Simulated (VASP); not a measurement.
# AlNi (Pm-3m) in VASP: a series of runs, part 2 of 2

VASP 6.6.1. Earlier steps stand in the parts before.

## 3. Single point, PBE

This run uses another cell than the first one, of 12.10 Å³/atom.

File INCAR:

```
SYSTEM = AlNi
  ALGO = Normal
  EDIFF = 1E-6
  ENCUT = 600
  GGA = PE
  GGA_COMPAT = .False.
  ISIF = 2
  ISMEAR = 0
  LASPH = .True.
  LCHARG = .True.
  LELF = .True.
  LREAL = .False.
  LVHAR = .True.
  LWAVE = .False.
  NBANDS = 14
  NELM = 120
  PREC = Accurate
  SIGMA = 0.1
```

File KPOINTS:

```
k-points
0
Gamma
  14 14 14
  0 0 0
```

File POSCAR:

```
AlNi
1.0
    2.8927730629      0.0000000000      0.0000000000
    0.0000000000      2.8927730629      0.0000000000
    0.0000000000      0.0000000000      2.8927730629
Ni Al
1 1
Direct
    0.0000000000      0.0000000000      0.0000000000
    0.5000000000      0.5000000000      0.5000000000
```

Potentials or basis: VASP PAW PBE potentials, release 64 (Ni, Al).

Command:

```
$ cat potpaw_PBE.64/Ni/POTCAR potpaw_PBE.64/Al/POTCAR > POTCAR
$ mpirun -np 1 vasp_std > vasp.out
```

OUTCAR:

```text
SYSTEM = AlNi
   EDIFF = 1E-6
   ENCUT = 600
   GGA = PE
   ISIF = 2
   ISMEAR = 0
   LASPH = .True.
   LREAL = .False.
   NELM = 120
   PREC = Accurate

 ion  position               nearest neighbor table
   1  0.000  0.000  0.000-   2 2.51   2 2.51   2 2.51   2 2.51   2 2.51   2 2.51   2 2.51   2 2.51

   2  0.500  0.500  0.500-   1 2.51   1 2.51   1 2.51   1 2.51   1 2.51   1 2.51   1 2.51   1 2.51

  LATTYP: Found a simple cubic cell.
 ALAT       =     2.8927730629

  Lattice vectors:

 A1 = (   2.8927730629,   0.0000000000,   0.0000000000)
 A2 = (   0.0000000000,   2.8927730629,   0.0000000000)
 A3 = (   0.0000000000,   0.0000000000,   2.8927730629)

Analysis of symmetry for initial positions (statically):
=====================================================================
 Subroutine PRICEL returns:
 Original cell was already a primitive cell.

 Routine SETGRP: Setting up the symmetry group for a
 simple cubic supercell.

 Subroutine GETGRP returns: Found 48 space group operations
 (whereof 48 operations were pure point group operations)
 out of a pool of 48 trial point group operations.

[... 177 lines left out ...]
      6       8.3492      2.00000
      7      15.3131      0.00000
      8      15.3131      0.00000
      9      15.3131      0.00000
     10      17.9504      0.00000
     11      17.9504      0.00000
     12      23.3887      0.00000
     13      30.6498      0.00000
     14      30.6498      0.00000
[... 377 lines left out ...]
      1       1.8280      2.00000
      2       5.6783      2.00000
      3       7.0644      2.00000
      4       7.5874      2.00000
      5       7.8310      2.00000
      6       8.1628      2.00000
      7       9.7561      1.73463
      8      13.5582      0.00000
      9      17.6394      0.00000
     10      18.9226      0.00000
     11      21.3113      0.00000
     12      23.5881      0.00000
     13      25.8355      0.00000
     14      27.3108      0.00000

 [... further k-points ...]

------------------------ aborting loop because EDIFF is reached ----------------------------------------

  FORCE on cell =-STRESS in cart. coord.  units (eV):
  Direction    XX          YY          ZZ          XY          YZ          ZX
  --------------------------------------------------------------------------------------
  -------------------------------------------------------------------------------------
  Total       -0.0002169     -0.0002169     -0.0002169      0.0000000      0.0000000     -0.0000000
  in kB       -0.0143560     -0.0143560     -0.0143560      0.0000000      0.0000000     -0.0000000
  external PRESSURE =      -0.0143560 kB  Pullay stress =       0.0000000 kB

 VOLUME and BASIS-vectors are now :
 -----------------------------------------------------------------------------
  energy-cutoff  :      600.00
  volume of cell :       24.21
      direct lattice vectors                 reciprocal lattice vectors
     2.892773063  0.000000000  0.000000000     0.345689060  0.000000000  0.000000000
     0.000000000  2.892773063  0.000000000     0.000000000  0.345689060  0.000000000
     0.000000000  0.000000000  2.892773063     0.000000000  0.000000000  0.345689060

 POSITION                                       TOTAL-FORCE (eV/Angst)
 -----------------------------------------------------------------------------------
      0.00000      0.00000      0.00000         0.000000      0.000000      0.000000
      1.44639      1.44639      1.44639         0.000000      0.000000      0.000000
 -----------------------------------------------------------------------------------
    total drift:                                0.000000      0.000000      0.000000

  FREE ENERGIE OF THE ION-ELECTRON SYSTEM (eV)
  ---------------------------------------------------
  free  energy   TOTEN  =       -10.5393659550 eV

  energy  without entropy=      -10.5342337937  energy(sigma->0) =      -10.53679987
```

OSZICAR:

```text
N       E                     dE             d eps       ncg     rms          rms(c)
DAV:   1     0.447334266190E+02    0.44733E+02   -0.59509E+03  3440   0.109E+03
DAV:   2    -0.997110021709E+01   -0.54705E+02   -0.49473E+02  3606   0.192E+02
DAV:   3    -0.119306521197E+02   -0.19596E+01   -0.19416E+01  4212   0.399E+01
DAV:   4    -0.119580641947E+02   -0.27412E-01   -0.27404E-01  4120   0.421E+00
DAV:   5    -0.119588830880E+02   -0.81889E-03   -0.81887E-03  4262   0.803E-01    0.118E+01
DAV:   6    -0.138759492053E+02   -0.19171E+01   -0.45859E+01  3924   0.939E+01    0.157E+01
DAV:   7    -0.105655575950E+02    0.33104E+01   -0.13595E+01  3972   0.564E+01    0.100E+00
DAV:   8    -0.105529203367E+02    0.12637E-01   -0.28683E-01  4278   0.563E+00    0.973E-01
DAV:   9    -0.105396874044E+02    0.13233E-01   -0.44584E-02  4280   0.273E+00    0.187E-01
DAV:  10    -0.105393662854E+02    0.32112E-03   -0.15757E-03  4666   0.531E-01    0.680E-02
DAV:  11    -0.105393668231E+02   -0.53766E-06   -0.43170E-05  4044   0.517E-02    0.120E-02
DAV:  12    -0.105393659550E+02    0.86804E-06   -0.23282E-06  3490   0.219E-02
   1 F= -.10539366E+02 E0= -.10536800E+02  d E =-.513216E-02
```

stdout:

```text
POSCAR found type information on POSCAR NiAl
 POSCAR found :  2 types and       2 ions
 scaLAPACK will be used
 LDA part: xc-table for (Slater+PW92), standard interpolation
 POSCAR, INCAR and KPOINTS ok, starting setup
 FFT: planning ... GRIDC
 FFT: planning ... GRID_SOFT
 FFT: planning ... GRID
 WAVECAR not read
 entering main loop
```

Wall time 23 s (1 thread of Intel Xeon 8481C, shared host); peak memory 0.18 GiB.

Results:

```yaml
Free_energy: -10.5394 eV
Pressure: 0.0 GPa
Band_gap_on_the_k_mesh: zero (an odd number of electrons rules out a gap without spin polarisation)
```

Levels at points of the mesh, in eV from the Fermi level:
```tsv
k point	band 3	band 4	band 5	band 6	band 7	band 8	band 9	band 10	band 11	band 12
(0.00, 0.00, 0.00)	-3.14	-1.49	-1.49	-1.49	5.48	5.48	5.48	8.12	8.12	13.55
(0.50, 0.00, 0.00)	-2.67	-2.18	-2.18	-1.40	-0.61	8.29	9.99	9.99	10.79	10.79
(0.50, 0.50, 0.00)	-2.82	-2.82	-2.01	-2.01	-0.97	1.49	2.44	12.17	15.07	15.07
(0.50, 0.50, 0.50)	-4.00	-0.94	-0.94	2.05	2.05	2.05	3.61	4.42	4.42	4.42
```

Spin polarisation is off, so any magnetic state and its effect on volume and gap are missing.
